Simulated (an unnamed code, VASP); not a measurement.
# One calculation of Si, two programs

The input INCAR:

```
SYSTEM = Si
PREC     = Accurate       ! precision mode
ENCUT    = 600            ! plane-wave cutoff, eV
EDIFF    = 1E-6           ! SCF threshold, eV
ISMEAR   = 0              ! smearing method
SIGMA    = 0.1            ! smearing width, eV
LREAL    = .False.        ! projectors in reciprocal space
LASPH    = .True.         ! aspherical terms in the spheres
NELM     = 100            ! most SCF steps
ALGO     = Normal         ! electronic algorithm
ISIF     = 3              ! what is computed and relaxed
LWAVE    = .False.        ! write WAVECAR
LCHARG   = .False.        ! write CHGCAR
GGA      = PS             ! functional
IBRION   = 2              ! ionic algorithm
NSW      = 90             ! ionic steps
EDIFFG   = -0.04          ! ionic threshold
```

Contents of KPOINTS:

```
regular mesh
0
Gamma
  6 6 6
  0 0 0
```

POSCAR

```
Si
1.0
    1.8721823521      1.0809049850      3.4717377103
   -1.8721823521      1.0809049850      3.4717377103
    0.0000000000     -2.1618099699      3.4717377103
Si
2
Direct
    0.2275400000      0.2275400000      0.2275400000
    0.7724600000      0.7724600000      0.7724600000
```

Input for the unnamed code:

```yaml
crystal:
  lattice:
    - [1.8721823521, 1.080904985, 3.4717377103]
    - [-1.8721823521, 1.080904985, 3.4717377103]
    - [0.0, -2.1618099699, 3.4717377103]
  atoms:
    - { symbol: Si, position: [0.22754, 0.22754, 0.22754] }
    - { symbol: Si, position: [0.77246, 0.77246, 0.77246] }
basis:
  ecutwfc: 420
kpoints:
  mp_grid: { grid: [6, 6, 6] }
hamiltonian:
  xc: pbesol
scf:
  occupations: { method: gaussian, width: 0.1 }
  lower_state_search: "off"
output:
  forces: true
  stress: true
  eigenvalues: true
relax:
  adjacent_minimum: "off"
  f_tol: 0.04
  max_steps: 70
  cell: { stress_tol: 0.4 }
```

Alike in both runs: task relaxation of cell and atoms; functional PBEsol; k mesh 6 × 6 × 6; occupations gaussian, width 0.1 eV; no spin polarisation.

```csv
,VASP,unnamed code
version,VASP 6.6.1,unnamed code
potentials or method,"VASP PAW PBE potentials, release 64 (Si), cutoff 600 eV","scalar-relativistic, plane waves, PAW"
valence electrons in the cell,8,8
```

|  | VASP | unnamed code | unnamed code less VASP |
| --- | --- | --- | --- |
| gap on the k mesh at the Fermi level, each at its own relaxed structure (eV) | none | none | - |
| relaxed volume (Å³/atom) | 15.88 | 15.74 | -0.139 |
| relaxed cell length with the largest relative difference (Å) | 3.502 | 3.653 | +0.1504 |

VASP's potentials were made for PBE, not for PBEsol. A gap of «none» marks a metal or a gap that the smearing closes.

Noted on VASP's run: the volume moved by over 15 %.
